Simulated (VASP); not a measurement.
# GaP in VASP: notebook

GaP is run at these levels: PBE; tasks: single point.

Program: VASP 6.6.1. These are calculated values, not measurements. Logs are shortened: lines on timing, memory, paths and dates and some standing lists are left out, and cuts for length are marked.

### Step 1. The cell of the first run

The cell holds a slab with vacuum, 2 atoms: a = 3.953 Å, b = 3.953 Å, c = 28.000 Å, α = 90.00°, β = 90.00°, γ = 120.00°.

### Step 2. Single point, PBE

Input file INCAR:

```
SYSTEM = GaP
PREC = Accurate
ENCUT = 400
EDIFF = 1E-6
ISMEAR = 0
SIGMA = 0.02
LREAL = .FALSE.
LASPH = .TRUE.
NELM = 120
ALGO = Normal
ISIF = 2
LWAVE = .FALSE.
LCHARG = .FALSE.
LDIPOL = .TRUE.
IDIPOL = 3
DIPOL = 0.5 0.5 0.500
GGA = PE
NBANDS = 16
GGA_COMPAT = .FALSE.
NELMDL = -8
```

Input file KPOINTS:

```
regular mesh
0
G
  9 9 1
  0 0 0
```

Input file POSCAR:

```
GaP
1.0
    3.9530000000      0.0000000000      0.0000000000
   -1.9765000000      3.4233984212      0.0000000000
    0.0000000000      0.0000000000     28.0000000000
Ga P
1 1
Direct
    0.3333333333      0.6666666667      0.5076607143
    0.6666666667      0.3333333333      0.4923392857
```

Potentials or basis: VASP PAW PBE potentials, release 64 (Ga_d, P).

Started as:

```bash
$ cat potpaw_PBE.64/Ga_d/POTCAR potpaw_PBE.64/P/POTCAR > POTCAR
$ mpirun -np 1 vasp_std > vasp.out
```

OUTCAR:

```text
SYSTEM = GaP
   PREC = Accurate
   ENCUT = 400
   EDIFF = 1E-6
   ISMEAR = 0
   LREAL = .FALSE.
   LASPH = .TRUE.
   NELM = 120
   ISIF = 2
   GGA = PE
   NELMDL = -8

 ion  position               nearest neighbor table
   1  0.333  0.667  0.508-   2 2.32   2 2.32   2 2.32
   2  0.667  0.333  0.492-   1 2.32   1 2.32   1 2.32

  LATTYP: Found a hexagonal cell.
 ALAT       =     3.9530000000
 C/A-ratio  =     7.0832279282

  Lattice vectors:

 A1 = (   3.9530000000,   0.0000000000,   0.0000000000)
 A2 = (  -1.9765000000,   3.4233984212,   0.0000000000)
 A3 = (   0.0000000000,   0.0000000000,  28.0000000000)

Analysis of symmetry for initial positions (statically):
=====================================================================
 Subroutine PRICEL returns:
 Original cell was already a primitive cell.

 Routine SETGRP: Setting up the symmetry group for a
 hexagonal supercell.

 Subroutine GETGRP returns: Found  6 space group operations
 (whereof  6 operations were pure point group operations)
 out of a pool of 24 trial point group operations.

The static configuration has the point symmetry C_3v.

Analysis of symmetry for dynamics (positions and initial velocities):
=====================================================================
 Subroutine PRICEL returns:
 Original cell was already a primitive cell.

 Routine SETGRP: Setting up the symmetry group for a
 hexagonal supercell.

 Subroutine GETGRP returns: Found  6 space group operations
 (whereof  6 operations were pure point group operations)
 out of a pool of 24 trial point group operations.

The dynamic configuration has the point symmetry C_3v.

 Subroutine INISYM returns: Found  6 space group operations
 (whereof  6 operations are pure point group operations),
 and found     1 'primitive' translations

----------------------------------------------------------------------------------------

                                     Primitive cell

  volume of cell :     378.9154

  direct lattice vectors                    reciprocal lattice vectors
     3.953000000  0.000000000  0.000000000     0.252972426  0.146053698  0.000000000
    -1.976500000  3.423398421  0.000000000     0.000000000  0.292107397  0.000000000
     0.000000000  0.000000000 28.000000000     0.000000000  0.000000000  0.035714286

  length of vectors
     3.953000000  3.953000000 28.000000000     0.292107397  0.292107397  0.035714286

[... 72 lines left out ...]
   NFREE  =      0    steps in history (QN), initial steepest desc. (CG)
   ISIF   =      2    stress and relaxation
   ISYM   =      2    0-nonsym 1-usesym 2-fastsym
   POTIM  = 0.5000    time-step for ionic-motion
   TEBEG  =    0.0;   TEEND  =   0.0 temperature during run
   PSTRESS=    0.0 pullay stress
   NELECT =      18.0000    total number of electrons
   NUPDOWN=      -1.0000    fix difference up-down
   EMIN   =  10.00;   EMAX   =-10.00  energy-range for DOS
   EFERMI =   0.00;   METHOD = LEGACY
   ISMEAR =     0;   SIGMA  =   0.02  broadening in eV -4-tet -1-fermi 0-gaus
   EFERMI_NEDOS =   21; number of points for ismear=-14 and -15
   IALGO  =     38    algorithm
   IMIX   =      4    mixing-type and parameters
     AMIX     =   0.40;   BMIX     =  1.00
     AMIX_MAG =   1.60;   BMIX_MAG =  1.00
  volume/ion in A,a.u.               =     189.46      1278.52
  Fermi-wavevector in a.u.,A,eV,Ry     =   0.592905  1.120427  4.782938  0.351536
  Thomas-Fermi vector in A             =   1.641899
   LORBIT       =      0    0 simple, 1 ext, 2 COOP (PROOUT), +10 PAW based schemes
   GGA     = PE    functional components
   LHFCALC =     F    Hartree Fock is set to
   AEXX    =    0.0000 exact exchange contribution
   IVDW    =     0    specifies the selected vdW correction
   LEPSILON=     F    determine dielectric tensor
   LRPA    =     F    only Hartree local field effects (RPA)
 non-spin polarized calculation
 Gauss-broadening in eV      SIGMA  =   0.02
  energy-cutoff  :      400.00
  volume of cell :      378.92
 maximum number of plane-waves:      6931
 NGX is ok and might be reduce to    28
   NGX = 13   NGY = 13   NGZ = 91

 dipolmoment           0.000000      0.000000      0.000001 electrons x Angstroem

 number of electron      18.0000015 magnetization

 dipolmoment           0.000000      0.000000     -0.062219 electrons x Angstroem

 Free energy of the ion-electron system (eV)
  ---------------------------------------------------
  ext. energy  EPLUGINS =         0.00000000
  ---------------------------------------------------
  free energy    TOTEN  =        -8.24146843 eV

  energy without entropy =       -8.24146843  energy(sigma->0) =       -8.24146843

 E-fermi :  -4.1753     XC(G=0):  -1.5578

 val. band max:       -4.3181308192   @ k =   0.3333   0.3333   0.0000
 cond. band min:      -2.9282535273   @ k =   0.0000   0.0000   0.0000
 fundamental gap:      1.3898772918
 Fermi energy:        -4.1753291529

 k-point     1 :       0.0000    0.0000    0.0000
  band No.  band energies     occupation
      1     -18.8167      2.00000
      2     -18.6951      2.00000
      3     -18.6951      2.00000
      4     -18.6431      2.00000
      5     -18.6431      2.00000
      6     -15.1130      2.00000
[... 205 lines left out ...]
      3     -18.6905      2.00000
      4     -18.6537      2.00000
      5     -18.6165      2.00000
      6     -13.2032      2.00000
[... 8 lines left out ...]
     15       3.7744      0.00000
     16       4.0679      0.00000

------------------------ aborting loop because EDIFF is reached ----------------------------------------

 vacuum level on the upper side and lower side of the slab       (xc-potential included)        -0.413         0.402

  FORCE on cell =-STRESS in cart. coord.  units (eV):
  Direction    XX          YY          ZZ          XY          YZ          ZX
  --------------------------------------------------------------------------------------
  -------------------------------------------------------------------------------------
  Total       -1.1900526     -1.1900526     -0.1072564      0.0000000      0.0000000      0.0000000
  in kB       -5.0319284     -5.0319284     -0.4535147      0.0000000      0.0000000      0.0000000
  external PRESSURE =      -3.5057905 kB  Pullay stress =       0.0000000 kB

 VOLUME and BASIS-vectors are now :
 -----------------------------------------------------------------------------
  energy-cutoff  :      400.00
  volume of cell :      378.92
      direct lattice vectors                 reciprocal lattice vectors
     3.953000000  0.000000000  0.000000000     0.252972426  0.146053698  0.000000000
    -1.976500000  3.423398421  0.000000000     0.000000000  0.292107397  0.000000000
     0.000000000  0.000000000 28.000000000     0.000000000  0.000000000  0.035714286

 POSITION                                       TOTAL-FORCE (eV/Angst)
 -----------------------------------------------------------------------------------
     -0.00000      2.28227     14.21450        -0.000000      0.000000     -0.124646
      1.97650      1.14113     13.78550         0.000000      0.000000      0.124646
 -----------------------------------------------------------------------------------
    total drift:                               -0.000002      0.000001      0.000654

  FREE ENERGIE OF THE ION-ELECTRON SYSTEM (eV)
  ---------------------------------------------------
  free  energy   TOTEN  =        -8.2414684264 eV

  energy  without entropy=       -8.2414684264  energy(sigma->0) =       -8.24146843

 vacuum level on the upper side and lower side of the slab         0.607         1.440
```

Wall time 3.7 min (1 thread of Intel Xeon (Emerald Rapids), shared host); peak memory 0.4 GiB.

Results:

* Free energy: -8.2415 eV
* Largest force: 0.125 eV/Å
* Band gap on the k mesh: 1.39 eV (least direct gap 1.84 eV)

Forces on the atoms (eV/Å):
```
Ga   0.000  0.000 -0.125
P    0.000  0.000  0.125
```

### Step 3. Single point, PBE

This run uses another cell than the first one.

Input file INCAR:

```
ALGO = Normal ; DIPOL = 0.5 0.5 0.500
EDIFF = 1E-6 ; ENCUT = 400
GGA = PE ; GGA_COMPAT = False
IDIPOL = 3 ; ISIF = 2
ISMEAR = 0 ; LASPH = True
LCHARG = True ; LDIPOL = True
LELF = True ; LREAL = False
LVACPOTAV = True ; LVHAR = True
LWAVE = False ; NBANDS = 16
NELM = 120 ; NELMDL = -8
PREC = Accurate ; SIGMA = 0.02
```

Input file KPOINTS:

```
k-points
0
Gamma
  9 9 1
```

Input file POSCAR:

```
GaP
1.0
    3.7020000000      0.0000000000      0.0000000000
   -1.8510000000      3.2060260448      0.0000000000
    0.0000000000      0.0000000000     28.0000000000
Ga P
1 1
Direct
    0.3333333333      0.6666666667      0.5051071429
    0.6666666667      0.3333333333      0.4948928571
```

Potentials or basis: VASP PAW PBE potentials, release 64 (Ga_d, P).

Started as:

```bash
$ cat potpaw_PBE.64/Ga_d/POTCAR potpaw_PBE.64/P/POTCAR > POTCAR
$ mpirun -np 1 vasp_std > vasp.out
```

OUTCAR:

```text
EDIFF = 1E-6
   ENCUT = 400
   GGA = PE
   ISIF = 2
   ISMEAR = 0
   LASPH = True
   LREAL = False
   NELM = 120
   NELMDL = -8
   PREC = Accurate

 ion  position               nearest neighbor table
   1  0.333  0.667  0.505-   2 2.16   2 2.16   2 2.16
   2  0.667  0.333  0.495-   1 2.16   1 2.16   1 2.16

  LATTYP: Found a hexagonal cell.
 ALAT       =     3.7020000000
 C/A-ratio  =     7.5634792004

  Lattice vectors:

 A1 = (   3.7020000000,   0.0000000000,   0.0000000000)
 A2 = (  -1.8510000000,   3.2060260448,   0.0000000000)
 A3 = (   0.0000000000,   0.0000000000,  28.0000000000)

Analysis of symmetry for initial positions (statically):
=====================================================================
 Subroutine PRICEL returns:
 Original cell was already a primitive cell.

 Routine SETGRP: Setting up the symmetry group for a
 hexagonal supercell.

 Subroutine GETGRP returns: Found  6 space group operations
 (whereof  6 operations were pure point group operations)
 out of a pool of 24 trial point group operations.

The static configuration has the point symmetry C_3v.

Analysis of symmetry for dynamics (positions and initial velocities):
=====================================================================
 Subroutine PRICEL returns:
 Original cell was already a primitive cell.

 Routine SETGRP: Setting up the symmetry group for a
 hexagonal supercell.

 Subroutine GETGRP returns: Found  6 space group operations
 (whereof  6 operations were pure point group operations)
 out of a pool of 24 trial point group operations.

The dynamic configuration has the point symmetry C_3v.

 Subroutine INISYM returns: Found  6 space group operations
 (whereof  6 operations are pure point group operations),
 and found     1 'primitive' translations

----------------------------------------------------------------------------------------

                                     Primitive cell
[... 101 lines left out ...]
  Thomas-Fermi vector in A             =   1.678198
   LORBIT       =      0    0 simple, 1 ext, 2 COOP (PROOUT), +10 PAW based schemes
   GGA     = PE    functional components
   LHFCALC =     F    Hartree Fock is set to
   AEXX    =    0.0000 exact exchange contribution
   IVDW    =     0    specifies the selected vdW correction
   LEPSILON=     F    determine dielectric tensor
   LRPA    =     F    only Hartree local field effects (RPA)
 non-spin polarized calculation
 Gauss-broadening in eV      SIGMA  =   0.02
  energy-cutoff  :      400.00
  volume of cell :      332.32
 maximum number of plane-waves:      6114
   NGX = 13   NGY = 13   NGZ = 91

 dipolmoment           0.000000      0.000000      0.000001 electrons x Angstroem

 number of electron      18.0000013 magnetization

 dipolmoment           0.000000      0.000000     -0.041442 electrons x Angstroem

 Free energy of the ion-electron system (eV)
  ---------------------------------------------------
  ext. energy  EPLUGINS =         0.00000000
  ---------------------------------------------------
  free energy    TOTEN  =        -7.99285481 eV

  energy without entropy =       -7.99285481  energy(sigma->0) =       -7.99285481

 E-fermi :  -4.0562     XC(G=0):  -1.6162

 val. band max:       -4.1439153263   @ k =   0.3333   0.3333   0.0000
 cond. band min:      -1.8061408289   @ k =   0.3333   0.3333   0.0000
 fundamental gap:      2.3377744974
 Fermi energy:        -4.0562237885

 k-point     1 :       0.0000    0.0000    0.0000
  band No.  band energies     occupation
      1     -18.8300      2.00000
      2     -18.6602      2.00000
      3     -18.6602      2.00000
      4     -18.5189      2.00000
      5     -18.5189      2.00000
      6     -15.7664      2.00000
[... 205 lines left out ...]
      3     -18.5901      2.00000
      4     -18.5425      2.00000
      5     -18.5286      2.00000
      6     -13.2700      2.00000
[... 8 lines left out ...]
     15       4.9101      0.00000
     16       5.3530      0.00000

------------------------ aborting loop because EDIFF is reached ----------------------------------------

  FORCE on cell =-STRESS in cart. coord.  units (eV):
  Direction    XX          YY          ZZ          XY          YZ          ZX
  --------------------------------------------------------------------------------------
  -------------------------------------------------------------------------------------
  Total        5.1643055      5.1643055      0.0600012     -0.0000000      0.0000000     -0.0000000
  in kB       24.8978026     24.8978026      0.2892738     -0.0000000      0.0000000     -0.0000000
  external PRESSURE =      16.6949597 kB  Pullay stress =       0.0000000 kB

 VOLUME and BASIS-vectors are now :
 -----------------------------------------------------------------------------
  energy-cutoff  :      400.00
  volume of cell :      332.32
      direct lattice vectors                 reciprocal lattice vectors
     3.702000000  0.000000000  0.000000000     0.270124257  0.155956313  0.000000000
    -1.851000000  3.206026045  0.000000000     0.000000000  0.311912625  0.000000000
     0.000000000  0.000000000 28.000000000     0.000000000  0.000000000  0.035714286

 POSITION                                       TOTAL-FORCE (eV/Angst)
 -----------------------------------------------------------------------------------
     -0.00000      2.13735     14.14300         0.000000     -0.000000      0.401217
      1.85100      1.06868     13.85700        -0.000000      0.000000     -0.401217
 -----------------------------------------------------------------------------------
    total drift:                                0.000001     -0.000001      0.000336

  FREE ENERGIE OF THE ION-ELECTRON SYSTEM (eV)
  ---------------------------------------------------
  free  energy   TOTEN  =        -7.9928548115 eV

  energy  without entropy=       -7.9928548115  energy(sigma->0) =       -7.99285481

 vacuum level on the upper side and lower side of the slab         0.833         1.465
```

OSZICAR:

```text
N       E                     dE             d eps       ncg     rms          rms(c)
DAV:   1     0.720693120524E+02    0.72069E+02   -0.65109E+03   480   0.670E+02
DAV:   2    -0.154626558141E+01   -0.73616E+02   -0.69389E+02   448   0.161E+02
DAV:   3    -0.832823715119E+01   -0.67820E+01   -0.67484E+01   512   0.508E+01
[... 18 lines left out ...]
DAV:  22    -0.799283022770E+01   -0.35195E-04   -0.18123E-06   392   0.466E-03    0.107E-03
DAV:  23    -0.799284583584E+01   -0.15608E-04   -0.10300E-06   416   0.295E-03    0.152E-03
DAV:  24    -0.799285209474E+01   -0.62589E-05   -0.12969E-07   400   0.150E-03    0.109E-03
DAV:  25    -0.799285386945E+01   -0.17747E-05   -0.26533E-08   424   0.828E-04    0.450E-04
DAV:  26    -0.799285481146E+01   -0.94201E-06   -0.93646E-09   408   0.824E-04
   1 F= -.79928548E+01 E0= -.79928548E+01  d E =-.124709E-11
```

stdout:

```text
POSCAR found type information on POSCAR GaP
 POSCAR found :  2 types and       2 ions
 scaLAPACK will be used
 LDA part: xc-table for (Slater+PW92), standard interpolation
 POSCAR, INCAR and KPOINTS ok, starting setup
 FFT: planning ... GRIDC
 FFT: planning ... GRID_SOFT
 FFT: planning ... GRID
 WAVECAR not read
 entering main loop
 -----------------------------------------------------------------------------
|                                                                             |
|           W    W    AA    RRRRR   N    N  II  N    N   GGGG   !!!           |
|           W    W   A  A   R    R  NN   N  II  NN   N  G    G  !!!           |
|           W    W  A    A  R    R  N N  N  II  N N  N  G       !!!           |
|           W WW W  AAAAAA  RRRRR   N  N N  II  N  N N  G  GGG   !            |
|           WW  WW  A    A  R   R   N   NN  II  N   NN  G    G                |
|           W    W  A    A  R    R  N    N  II  N    N   GGGG   !!!           |
|                                                                             |
|     Did not find any points to average over, which means that no vacuum     |
|     field-free region was found. Please increase the size of  your cell     |
|     in the dimension of the dipole correction to obtain accurate            |
|     workfunction values.                                                    |
|                                                                             |
 -----------------------------------------------------------------------------
```

Wall time 60 s (1 thread of Intel Xeon 8481C, shared host); peak memory 0.33 GiB.

Results:

- Free energy: -7.9929 eV
- Largest force: 0.401 eV/Å
- Band gap on the k mesh: 2.34 eV

Forces on the atoms (eV/Å):
```
Ga   0.000  0.000  0.401
P    0.000  0.000 -0.401
```

### Step 4. Single point, PBE

This run uses another cell than the first one.

Input file INCAR:

```
PREC = Accurate
ENCUT = 400
EDIFF = 1E-6
ISMEAR = 0
SIGMA = 0.02
LREAL = False
LASPH = True
NELM = 120
ALGO = Normal
ISIF = 2
LWAVE = False
LCHARG = False
LDIPOL = True
IDIPOL = 3
DIPOL = 0.5 0.5 0.500
GGA = PE
NBANDS = 16
GGA_COMPAT = False
NELMDL = -8
```

Input file KPOINTS:

```
Automatic mesh
0
Gamma
  9 9 1
```

Input file POSCAR:

```
GaP
1.0
    3.8030000000      0.0000000000      0.0000000000
   -1.9015000000      3.2934946106      0.0000000000
    0.0000000000      0.0000000000     28.0000000000
Ga P
1 1
Direct
    0.3333333333      0.6666666667      0.5025535714
    0.6666666667      0.3333333333      0.4974464286
```

Started as:

```bash
$ cat potpaw_PBE.64/Ga_d/POTCAR potpaw_PBE.64/P/POTCAR > POTCAR
$ mpirun -np 1 vasp_std > vasp.out
```

Wall time 1.8 min (1 thread of Intel Xeon (Emerald Rapids), shared host); peak memory 0.39 GiB.

It converged, with:

| Quantity | Value |
| --- | --- |
| Free energy | -8.1674 eV |
| Largest force | 0.152 eV/Å |
| Band gap on the k mesh | 2.06 eV (least direct gap 2.38 eV) |

Forces in eV/Å, atoms in the order of the input:
```
Ga   0.000  0.000  0.152
P    0.000  0.000 -0.152
```

Levels at points of the mesh, in eV from the valence-band top:
```
           k point  band 6  band 7  band 8  band 9  band 10  band 11  band 12  band 13
(0.00, 0.00, 0.00)  -11.45   -2.40   -0.63   -0.63     2.06     4.13     4.80     4.80
```

(Part 1 of 2 ends here.)
